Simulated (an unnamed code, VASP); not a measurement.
**RbMgSbO3 in VASP and in the unnamed code**

```
Rb Mg Sb O
1.0
     2.96780    1.71346    4.01866
    -2.96780    1.71346    4.01866
     0.00000   -3.42692    4.01866
Rb Mg Sb O
1 1 1 3
Direct
  0.87798 0.87798 0.87798
  0.33197 0.33197 0.33197
  0.57549 0.57549 0.57549
  0.49459 0.49459 0.96587
  0.96587 0.49459 0.49459
  0.49459 0.96587 0.49459
```

Change from the starting cell: strain -0.0400 x Voigt [1, 1, 0, 0, 0, 0], atoms carried along.

Alike in both runs: task single point; functional r2SCAN; k mesh 6 × 6 × 6; occupations gaussian, width 0.05 eV; no spin polarisation.

```csv
,VASP,unnamed code
version,VASP 6.6.1,unnamed code
potentials or method,"VASP PAW PBE potentials, release 64 (Rb_sv, Mg_sv, Sb_d_GW, O)","scalar-relativistic, plane waves, PAW"
plane-wave cutoff (eV),920,500
valence electrons in the cell,52,52
```

|  | VASP | unnamed code | unnamed code less VASP |
| --- | --- | --- | --- |
| gap on the k mesh at the Fermi level (eV) | 3.68 | 3.68 | +0.002 |
| least direct gap on the mesh (eV) | 3.69 | 3.69 | +0.004 |
| pressure (GPa) | 8.8 | 8.3 | -0.49 |
| traceless stress, the component that is largest in VASP (GPa) | -5.36 | -5.09 | +0.264 |
| rms of the force components (eV/Å) | 0.642 | 0.590 | -0.0515 |

VASP's potentials were made for PBE, not for r2SCAN. Atom by atom the forces differ by 0.054 eV/Å (rms over components).

Neither program's run includes spin-orbit coupling.

Time and hardware:

|  | VASP | unnamed code |
| --- | --- | --- |
| wall time | not given | 30 s |
| run on | 1 core | 1 thread |
| processor | Intel Xeon Platinum 8488C (Sapphire Rapids) | Arm Neoverse V1 |
| launch command | `mpirun -np 1 vasp_std > vasp.out` | `dft run input.yaml --threads 1 --pin off --max-ram 2560MiB --backend cpu --events-out ev --progress --plain --runs-dir out` |

Each run was timed once on a host shared with other jobs, which can slow it. A run may also have computed things that aren't shown. The unnamed code was a development build.
